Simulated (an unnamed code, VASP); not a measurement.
## HfS2 in VASP and in the unnamed code

INCAR

```
SYSTEM = HfS2
ALGO     = Normal         ! electronic algorithm
DIPOL    = 0.5 0.5 0.388
EDIFF    = 1E-6           ! SCF threshold, eV
ENCUT    = 400            ! plane-wave cutoff, eV
GGA      = PE             ! functional
GGA_COMPAT= .FALSE.      
IDIPOL   = 3            
ISIF     = 2              ! what is computed and relaxed
ISMEAR   = 0              ! smearing method
IVDW     = 12             ! dispersion correction
LASPH    = .TRUE.         ! aspherical terms in the spheres
LCHARG   = .FALSE.        ! write CHGCAR
LDIPOL   = .TRUE.       
LREAL    = .FALSE.        ! projectors in reciprocal space
LWAVE    = .FALSE.        ! write WAVECAR
NBANDS   = 31             ! bands
NELM     = 120            ! most SCF steps
NELMDL   = -8           
PREC     = Accurate       ! precision mode
SIGMA    = 0.05           ! smearing width, eV
```

Contents of KPOINTS:

```
k-points
0
G
  9 9 1
  0 0 0
```

File POSCAR:

```
HfS2
1.0
    3.6183553018      0.0000000000      0.0000000000
   -1.8091776509      3.1335876113      0.0000000000
    0.0000000000      0.0000000000     23.3218276979
Hf S
2 4
Direct
    0.0000000000      0.0000000000      0.2553597858
    0.3333333333      0.6666666667      0.5212443437
    0.3333333333      0.6666666667      0.3177672841
    0.6666666667      0.3333333333      0.1929522874
    0.6666666667      1.3333333333      0.5836518421
    1.0000000000      1.0000000000      0.4588368454
```

Input for the unnamed code:

```yaml
crystal:
  lattice:
    - [3.6183553018, 0.0, 0.0]
    - [-1.8091776509, 3.1335876113, 0.0]
    - [0.0, 0.0, 23.3218276979]
  atoms:
    - { symbol: Hf, position: [0.0, 0.0, 0.2553597858] }
    - { symbol: S, position: [0.3333333333, 0.6666666667, 0.3177672841] }
    - { symbol: S, position: [0.6666666667, 0.3333333333, 0.1929522874] }
    - { symbol: Hf, position: [0.3333333333, 0.6666666667, 0.5212443437] }
    - { symbol: S, position: [0.6666666667, 1.3333333333, 0.5836518421] }
    - { symbol: S, position: [1.0, 1.0, 0.4588368454] }
basis:
  ecutwfc: 420
kpoints:
  mp_grid: { grid: [9, 9, 1] }
hamiltonian:
  xc: pbe
  dispersion: d3bj
scf:
  occupations: { method: gaussian, width: 0.05 }
output:
  forces: true
  eigenvalues: true
efield:
  axis: 3
  dipole_correction: true
  ramp_width: 0.04
```

Alike in both runs: task single point; functional PBE; dispersion D3(BJ); k mesh 9 × 9 × 1; occupations gaussian, width 0.05 eV; no spin polarisation.

```csv
,VASP,unnamed code
version,VASP 6.6.1,unnamed code
potentials or method,"VASP PAW PBE potentials, release 64 (Hf_pv, S)","scalar-relativistic, plane waves, PAW"
plane-wave cutoff (eV),400,420
valence electrons in the cell,44,76
```

```csv
,VASP,unnamed code,unnamed code less VASP
gap on the k mesh at the Fermi level (eV),1.14,1.13,-0.015
least direct gap on the mesh (eV),2.06,2.04,-0.020
rms of the force components (eV/Å),0.031,0.017,-0.0138
```

VASP's potentials hold 44 valence electrons a cell and the unnamed code's 76, so a difference there can come from the potentials and not from the codes.

Spin-orbit coupling is off throughout.

How long it took:

- unnamed code: 4.7 s of wall time on 1 thread of an AMD EPYC 9R45 (Zen 5), started by `dft run input.yaml --threads 1 --pin off --max-ram 3072MiB --backend cpu --events-out ev --progress --plain --runs-dir out`.

Each time is that of a single run on a host shared with other jobs, which can slow it. A run may also have computed things that aren't shown. The unnamed code was a development build. These times show the scale of the cost.
